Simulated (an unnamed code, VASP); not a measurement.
## One calculation of Si7Ge, two programs

Contents of POSCAR:

```
Si7Ge
1.0
    5.6866871690      0.0000000000      0.0000000000
    0.0000000000      5.6866871690      0.0000000000
    0.0000000000      0.0000000000      5.3082774579
Si Ge
7 1
Direct
    0.2524547655      0.2524547655      0.2526887459
    0.0000000000      0.5000000000      0.5000000000
    0.5000000000      0.5000000000      0.0000000000
    0.5000000000      0.0000000000      0.5000000000
    0.7475452345      0.2524547655      0.7473112541
    0.7475452345      0.7475452345      0.2526887459
    0.2524547655      0.7475452345      0.7473112541
    0.0000000000      0.0000000000      0.0000000000
```

INCAR.step1

```
PREC = Accurate ; ENCUT = 520
ISMEAR = 0 ; SIGMA = 0.02
LREAL = F ; LASPH = T
NELM = 80 ; NBANDS = 31
GGA = PE ; ALGO = Normal
EDIFF = 1E-4 ; LWAVE = T
LCHARG = F
```

File INCAR.step2:

```
PREC = Accurate ; ENCUT = 520
EDIFF = 1E-6 ; ISMEAR = 0
SIGMA = 0.02 ; LREAL = F
LASPH = T ; NELM = 80
ALGO = Normal ; ISIF = 2
LWAVE = F ; LCHARG = F
METAGGA = R2SCAN ; LMIXTAU = T
NBANDS = 31 ; ISTART = 1
```

The input KPOINTS:

```
regular mesh
0
Gamma
  8 8 8
```

Input for the unnamed code:

```yaml
crystal:
  lattice:
    - [5.686687169, 0.0, 0.0]
    - [0.0, 5.686687169, 0.0]
    - [0.0, 0.0, 5.3082774579]
  atoms:
    - { symbol: Si, position: [0.2524547655, 0.2524547655, 0.2526887459] }
    - { symbol: Si, position: [0.0, 0.5, 0.5] }
    - { symbol: Si, position: [0.5, 0.5, 0.0] }
    - { symbol: Si, position: [0.5, 0.0, 0.5] }
    - { symbol: Si, position: [0.7475452345, 0.2524547655, 0.7473112541] }
    - { symbol: Si, position: [0.7475452345, 0.7475452345, 0.2526887459] }
    - { symbol: Si, position: [0.2524547655, 0.7475452345, 0.7473112541] }
    - { symbol: Ge, position: [0.0, 0.0, 0.0] }
basis:
  ecutwfc: 500
kpoints:
  mp_grid: { grid: [8, 8, 8] }
  band_path: { path: [VBM, CBM], npoints: 2 }
hamiltonian:
  xc: r2scan
scf:
  occupations: { method: gaussian, width: 0.02 }
output:
  forces: true
  stress: true
  eigenvalues: true
checkpoint:
  read: start.run
  write: ck
  compress: false
  write_wavefunctions: false
  write_every: 100000
```

Alike in both runs: task single point; functional r2SCAN; k mesh 8 × 8 × 8; occupations gaussian, width 0.02 eV; no spin polarisation.

```csv
,VASP,unnamed code
version,VASP 6.6.1,unnamed code
potentials or method,"VASP PAW PBE potentials, release 64 (Si, Ge_d)","scalar-relativistic, plane waves, PAW"
plane-wave cutoff (eV),520,500
valence electrons in the cell,42,42
```

```tsv
	VASP	unnamed code	unnamed code less VASP
gap on the k mesh at the Fermi level (eV)	0.14	0.13	-0.009
least direct gap on the mesh (eV)	0.24	0.23	-0.009
pressure (GPa)	-4.4	-4.2	+0.17
traceless stress, the component that is largest in VASP (GPa)	4.22	4.20	-0.023
rms of the force components (eV/Å)	0.006	0.000	-0.0058
```

VASP's potentials were made for PBE, not for r2SCAN. Atom by atom the forces differ by 0.006 eV/Å (rms over components).

Run times:

|  | unnamed code | VASP |
| --- | --- | --- |
| wall time | 38 s | not given |
| run on | 2 threads | 1 core |
| processor | Intel Xeon Platinum 8488C (Sapphire Rapids) | Intel Xeon 6975P-C (Granite Rapids) |
| launch command | `dft run input.yaml --threads 2 --pin off --max-ram 5120MiB --backend cpu --events-out ev --progress --plain --runs-dir out` | `mpirun -np 1 vasp_std > vasp.out` |

Each run was timed once on a shared host, so it is rough. A time includes anything else that the run computed. The unnamed code was a development build. These times show the scale of the cost.
